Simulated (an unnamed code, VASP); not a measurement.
TaNi3 in VASP and in the unnamed code

INCAR

```
PREC = Accurate
ENCUT = 600
EDIFF = 1E-6
ISMEAR = -1
SIGMA = 0.05
LREAL = False
LASPH = True
NELM = 200
ALGO = Normal
ISIF = 2
LWAVE = False
LCHARG = False
ISPIN = 2
MAGMOM = 0 1 1 1
LORBIT = 11
LMAXMIX = 4
NBANDS = 32
GGA_COMPAT = False
```

KPOINTS

```
Automatic mesh
0
Gamma
  10 10 10
```

Contents of POSCAR:

```
TaNi3
1.0
   -1.8490678535      1.8490678535      3.8006067956
    1.8490678535     -1.8490678535      3.8006067956
    1.8490678535      1.8490678535     -3.8006067956
Ta Ni
1 3
Direct
    0.0000000000      0.0000000000      0.0000000000
    0.5000000000      0.5000000000      0.0000000000
    0.2500000000      0.7500000000      0.5000000000
    0.7500000000      0.2500000000      0.5000000000
```

input.yaml

```yaml
crystal:
  lattice:
    - [-1.8490678535, 1.8490678535, 3.8006067956]
    - [1.8490678535, -1.8490678535, 3.8006067956]
    - [1.8490678535, 1.8490678535, -3.8006067956]
  atoms:
    - { symbol: Ta, position: [0.0, 0.0, 0.0] }
    - { symbol: Ni, position: [0.5, 0.5, 0.0], spin: 1.0 }
    - { symbol: Ni, position: [0.25, 0.75, 0.5], spin: 1.0 }
    - { symbol: Ni, position: [0.75, 0.25, 0.5], spin: 1.0 }
kpoints:
  mp_grid: { grid: [10, 10, 10] }
scf:
  occupations: { method: fermi_dirac, width: 0.05 }
hamiltonian:
  xc: lda
  pseudopotentials: { kind: all_electron, lapw: { basis_error: 0.002 } }
magnetization:
  spin_polarized: true
output:
  forces: true
  stress: true
  eigenvalues: true
```

Change from the starting cell: volume scaled by 1.06.

Alike in both runs: task single point; functional LDA; k mesh 10 × 10 × 10; occupations fermi-dirac, width 0.05 eV; collinear spin.

|  | VASP | unnamed code |
| --- | --- | --- |
| version | VASP 6.6.1 | unnamed code |
| potentials or method | VASP PAW LDA potentials, release 64 (Ta_pv, Ni), cutoff 600 eV | all-electron LAPW, scalar-relativistic |

VASP gave:

* gap on the k mesh at the Fermi level (eV): none
* pressure (GPa): -23.3
* traceless stress, the component that is largest in VASP (GPa): 0.58
* net moment per atom (μB): 0.00

Q: Which values does the unnamed code return?

A: gap on the k mesh at the Fermi level (eV): none; pressure (GPa): -23.7; traceless stress, the component that is largest in VASP (GPa): 0.57; net moment per atom (μB): 0.00.

LDA's correlation is that of Perdew and Zunger in VASP and of Perdew and Wang (1992) in the unnamed code. A gap of «none» marks a metal or a gap that the smearing closes. The unnamed code ran all-electron here, and VASP with PAW potentials.

Neither program's run includes spin-orbit coupling.

Cost of the runs:

|  | VASP | unnamed code |
| --- | --- | --- |
| wall time | not given | 75 s |
| run on | 1 core | 4 threads |
| processor | Intel Xeon 8259CL | Arm Neoverse V2 |
| launch command | `mpirun -np 1 vasp_std > vasp.out` | `dft run input.yaml --threads 4 --pin off --max-ram 12288MiB --backend cpu --events-out ev --progress --plain --runs-dir out` |

Each run was timed once on a shared host, so it is rough. A time includes anything else that the run computed. The unnamed code was a development build.
